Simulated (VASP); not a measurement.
# Se (R-3) in VASP: notebook

Se is run at these levels: PBE; tasks: single point.

Program: VASP 6.6.1. These are calculated values, not measurements. Logs are shortened: lines on timing, memory, paths and dates and some standing lists are left out, and cuts for length are marked.

## (1) The cell of the first run

Symmetry: R-3, No. 148, trigonal system. Conventional cell: a = 11.130 Å, b = 11.130 Å, c = 4.339 Å, α = 90.00°, β = 90.00°, γ = 120.00°. Within 3.1 Å of Se (site symmetry 1) lie 2 Se at 2.31 Å.

## (2) Single point, PBE (25.86 Å³/atom)

INCAR

```
ALGO = Normal ; EDIFF = 1E-6
ENCUT = 520 ; GGA = PE
ISIF = 2 ; ISMEAR = -1
LASPH = T ; LCHARG = F
LREAL = F ; LWAVE = F
NBANDS = 27 ; NELM = 60
PREC = Accurate ; SIGMA = 0.01
```

KPOINTS

```
k-points
0
Gamma
  6 6 6
```

POSCAR

```
Se
1.0
    5.5650285483      3.2129707304      1.4461923599
   -5.5650285483      3.2129707304      1.4461923599
    0.0000000000     -6.4259414609      1.4461923599
Se
6
Direct
    0.2806600000      0.1625100000      0.9181800000
    0.9181800000      0.2806600000      0.1625100000
    0.1625100000      0.9181800000      0.2806600000
    0.7193400000      0.8374900000      0.0818200000
    0.0818200000      0.7193400000      0.8374900000
    0.8374900000      0.0818200000      0.7193400000
```

Potentials or basis: VASP PAW PBE potentials, release 64 (Se).

On the command line:

```
$ cat potpaw_PBE.64/Se/POTCAR > POTCAR
$ mpirun -np 1 vasp_std > vasp.out
```

OUTCAR:

```text
EDIFF = 1E-6
   ENCUT = 520
   GGA = PE
   ISIF = 2
   ISMEAR = -1
   LASPH = T
   LREAL = F
   NELM = 60
   PREC = Accurate

 ion  position               nearest neighbor table
   1  0.281  0.163  0.918-   5 2.31   6 2.31
   2  0.918  0.281  0.163-   4 2.31   6 2.31
   3  0.163  0.918  0.281-   4 2.31   5 2.31
   4  0.719  0.837  0.082-   2 2.31   3 2.31
   5  0.082  0.719  0.837-   1 2.31   3 2.31
   6  0.837  0.082  0.719-   1 2.31   2 2.31

  LATTYP: Found a trigonal (rhomboedric) cell.
 ALAT       =     6.5866680499
 COS(alpha) =    -0.4276877572

  Lattice vectors:

 A1 = (   5.5650285483,   3.2129707304,   1.4461923599)
 A2 = (  -5.5650285483,   3.2129707304,   1.4461923599)
 A3 = (   0.0000000000,  -6.4259414609,   1.4461923599)

Analysis of symmetry for initial positions (statically):
=====================================================================
 Subroutine PRICEL returns:
 Original cell was already a primitive cell.

 Routine SETGRP: Setting up the symmetry group for a
 trigonal (rhombohedral) supercell.

 Subroutine GETGRP returns: Found  6 space group operations
 (whereof  6 operations were pure point group operations)
 out of a pool of 12 trial point group operations.

The static configuration has the point symmetry S_6 .

Analysis of symmetry for dynamics (positions and initial velocities):
=====================================================================
 Subroutine PRICEL returns:
 Original cell was already a primitive cell.

 Routine SETGRP: Setting up the symmetry group for a
 trigonal (rhombohedral) supercell.

 Subroutine GETGRP returns: Found  6 space group operations
 (whereof  6 operations were pure point group operations)
 out of a pool of 12 trial point group operations.

The dynamic configuration has the point symmetry S_6 .

 Subroutine INISYM returns: Found  6 space group operations
 (whereof  6 operations are pure point group operations),
 and found     1 'primitive' translations

----------------------------------------------------------------------------------------

                                     Primitive cell

[... 95 lines left out ...]
   LASPH  =      T    aspherical Exc in radial PAW
   ENCUT  =  520.0 eV  38.22 Ry    6.18 a.u.  12.25 12.25 12.25*2*pi/ulx,y,z
   NELM   =     60;   NELMIN=  2; NELMDL= -5     # of ELM steps
   EDIFF  = 0.1E-05   stopping-criterion for ELM
   LREAL  =      F    real-space projection
   EDIFFG = 0.1E-04   stopping-criterion for IOM
   NSW    =      0    number of steps for IOM
   IBRION =     -1    ionic relax: 0-MD 1-quasi-New 2-CG
   NFREE  =      0    steps in history (QN), initial steepest desc. (CG)
   ISIF   =      2    stress and relaxation
   ISYM   =      2    0-nonsym 1-usesym 2-fastsym
   POTIM  = 0.5000    time-step for ionic-motion
   TEBEG  =    0.0;   TEEND  =   0.0 temperature during run
   PSTRESS=    0.0 pullay stress
   NELECT =      36.0000    total number of electrons
   NUPDOWN=      -1.0000    fix difference up-down
   EMIN   =  10.00;   EMAX   =-10.00  energy-range for DOS
   EFERMI =   0.00;   METHOD = LEGACY
   ISMEAR =    -1;   SIGMA  =   0.01  broadening in eV -4-tet -1-fermi 0-gaus
   EFERMI_NEDOS =   21; number of points for ismear=-14 and -15
   IALGO  =     38    algorithm
   IMIX   =      4    mixing-type and parameters
     AMIX     =   0.40;   BMIX     =  1.00
     AMIX_MAG =   1.60;   BMIX_MAG =  1.00
  volume/ion in A,a.u.               =      25.86       174.50
  Fermi-wavevector in a.u.,A,eV,Ry     =   1.005986  1.901037 13.769196  1.012007
  Thomas-Fermi vector in A             =   2.138700
   LORBIT       =      0    0 simple, 1 ext, 2 COOP (PROOUT), +10 PAW based schemes
   GGA     = PE    functional components
   LHFCALC =     F    Hartree Fock is set to
   AEXX    =    0.0000 exact exchange contribution
   IVDW    =     0    specifies the selected vdW correction
   LEPSILON=     F    determine dielectric tensor
   LRPA    =     F    only Hartree local field effects (RPA)
 non-spin polarized calculation
  energy-cutoff  :      520.00
  volume of cell :      155.15
 maximum number of plane-waves:      4212
 NGX is ok and might be reduce to    50

 number of electron      36.0000000 magnetization

 Free energy of the ion-electron system (eV)
  ---------------------------------------------------
  ext. energy  EPLUGINS =         0.00000000
  ---------------------------------------------------
  free energy    TOTEN  =       -20.39868910 eV

  energy without entropy =      -20.39868910  energy(sigma->0) =      -20.39868910

 E-fermi :   3.1597     XC(G=0):  -9.0665

 val. band max:        2.9469252692   @ k =   0.5000   0.5000   0.5000
 cond. band min:       4.2519657713   @ k =  -0.1667   0.1667   0.1667
 fundamental gap:      1.3050405021
 Fermi energy:         3.1597331414

 k-point     1 :       0.0000    0.0000    0.0000
  band No.  band energies     occupation
      1     -13.3292      2.00000
      2     -11.4390      2.00000
      3     -11.4390      2.00000
      4      -9.0353      2.00000
      5      -9.0353      2.00000
      6      -7.1592      2.00000
[... 709 lines left out ...]
     26       8.9557      0.00000
     27       9.5489      0.00000

 [... further k-points ...]

------------------------ aborting loop because EDIFF is reached ----------------------------------------

  FORCE on cell =-STRESS in cart. coord.  units (eV):
  Direction    XX          YY          ZZ          XY          YZ          ZX
  --------------------------------------------------------------------------------------
  -------------------------------------------------------------------------------------
  Total        7.7187041      7.7187041      5.0347864      0.0000006     -0.0000000     -0.0000000
  in kB       79.7082904     79.7082904     51.9924344      0.0000060     -0.0000000     -0.0000000
  external PRESSURE =      70.4696717 kB  Pullay stress =       0.0000000 kB

 VOLUME and BASIS-vectors are now :
 -----------------------------------------------------------------------------
  energy-cutoff  :      520.00
  volume of cell :      155.15
      direct lattice vectors                 reciprocal lattice vectors
     5.565028548  3.212970730  1.446192360     0.089846799  0.051873073  0.230490316
    -5.565028548  3.212970730  1.446192360    -0.089846799  0.051873073  0.230490316
     0.000000000 -6.425941461  1.446192360     0.000000000 -0.103746147  0.230490316

 POSITION                                       TOTAL-FORCE (eV/Angst)
 -----------------------------------------------------------------------------------
      0.65751     -4.47628      1.96877         0.329890      0.893846      0.874018
      3.54782      2.80756      1.96877        -0.939039     -0.161230      0.874018
     -4.20533      1.66872      1.96877         0.609149     -0.732617      0.874018
     -0.65751      4.47628      2.36980        -0.329890     -0.893846     -0.874018
     -3.54782     -2.80756      2.36980         0.939039      0.161230     -0.874018
      4.20533     -1.66872      2.36980        -0.609149      0.732617     -0.874018
 -----------------------------------------------------------------------------------
    total drift:                                0.000000     -0.000000     -0.000000

  FREE ENERGIE OF THE ION-ELECTRON SYSTEM (eV)
  ---------------------------------------------------
  free  energy   TOTEN  =       -20.3986890971 eV

  energy  without entropy=      -20.3986890971  energy(sigma->0) =      -20.39868910
```

Wall time 2.9 min (1 thread of Intel Xeon Platinum 8488C (Sapphire Rapids), shared host); peak memory 0.38 GiB.

What came out:

```yaml
Free_energy: -20.3987 eV
Pressure: 7.0 GPa
Largest_force: 1.293 eV/Å
Band_gap_on_the_k_mesh: 1.31 eV (least direct gap 1.52 eV)
```

Forces in eV/Å, atoms in the order of the input:
```
Se   0.330  0.894  0.874
Se  -0.939 -0.161  0.874
Se   0.609 -0.733  0.874
Se  -0.330 -0.894 -0.874
Se   0.939  0.161 -0.874
Se  -0.609  0.733 -0.874
```

Caveat: the cell stands under pressure; this functional lacks dispersion, which holds the molecules together, so the pressure and a relaxed volume are unreliable; forces of over 1 eV/Å act on the atoms, so gaps and moduli don't describe the material at rest. A k mesh can miss the band edges.

## (3) Single point, PBE (26.96 Å³/atom)

This run uses another cell than the first one, of 26.96 Å³/atom.

INCAR

```
SYSTEM = Se
ALGO = Normal
EDIFF = 1E-6
ENCUT = 520
GGA = PE
ISIF = 2
ISMEAR = -1
LASPH = .TRUE.
LCHARG = .FALSE.
LREAL = .FALSE.
LWAVE = .FALSE.
NBANDS = 27
NELM = 60
PREC = Accurate
SIGMA = 0.01
```

KPOINTS

```
k-points
0
G
  6 6 6
  0 0 0
```

POSCAR, as its differences from that of step 2:

```diff
@@ -2,5 +2,5 @@
 1.0
-    5.5650285483      3.2129707304      1.4461923599
-   -5.5650285483      3.2129707304      1.4461923599
-    0.0000000000     -6.4259414609      1.4461923599
+    5.6428711972      3.2579132047      1.4664214464
+   -5.6428711972      3.2579132047      1.4664214464
+    0.0000000000     -6.5158264094      1.4664214464
 Se
```

Potentials or basis: VASP PAW PBE potentials, release 64 (Se).

On the command line:

```
$ cat potpaw_PBE.64/Se/POTCAR > POTCAR
$ mpirun -np 1 vasp_std > vasp.out
```

Wall time 2.2 min (1 thread of Intel Xeon Platinum 8488C (Sapphire Rapids), shared host); peak memory 0.38 GiB.

It converged, with:

```yaml
Free_energy: -20.6261 eV
Pressure: 4.1 GPa
Largest_force: 0.748 eV/Å
Band_gap_on_the_k_mesh: 1.23 eV (least direct gap 1.46 eV)
```

Forces on the atoms (eV/Å):
```
Se   0.222  0.525  0.485
Se  -0.565 -0.070  0.485
Se   0.343 -0.454  0.485
Se  -0.222 -0.525 -0.485
Se   0.565  0.070 -0.485
Se  -0.343  0.454 -0.485
```

Stress tensor (GPa, compression positive):
```
4.47 0.00 0.00
0.00 4.47 0.00
0.00 0.00 3.33
```

Levels at points of the mesh, in eV from the valence-band top:
```tsv
k point	band 14	band 15	band 16	band 17	band 18	band 19	band 20	band 21	band 22	band 23
(0.00, 0.00, 0.00)	-1.33	-0.82	-0.82	-0.72	-0.72	1.79	1.79	2.66	2.84	2.84
(0.50, 0.00, 0.00)	-1.54	-1.36	-0.94	-0.38	-0.36	1.73	1.90	2.66	3.08	3.20
(0.50, 0.50, 0.00)	-1.50	-1.47	-1.21	-0.94	-0.39	1.50	1.76	2.33	3.05	3.47
(0.50, 0.50, 0.50)	-1.57	-1.57	-1.34	-1.34	0.00	1.46	1.46	1.88	3.61	4.35
```

Caveat: the cell stands under pressure; this functional lacks dispersion, which holds the molecules together, so the pressure and a relaxed volume are unreliable. A k mesh can miss the band edges.

(Part 1 of 2 ends here.)
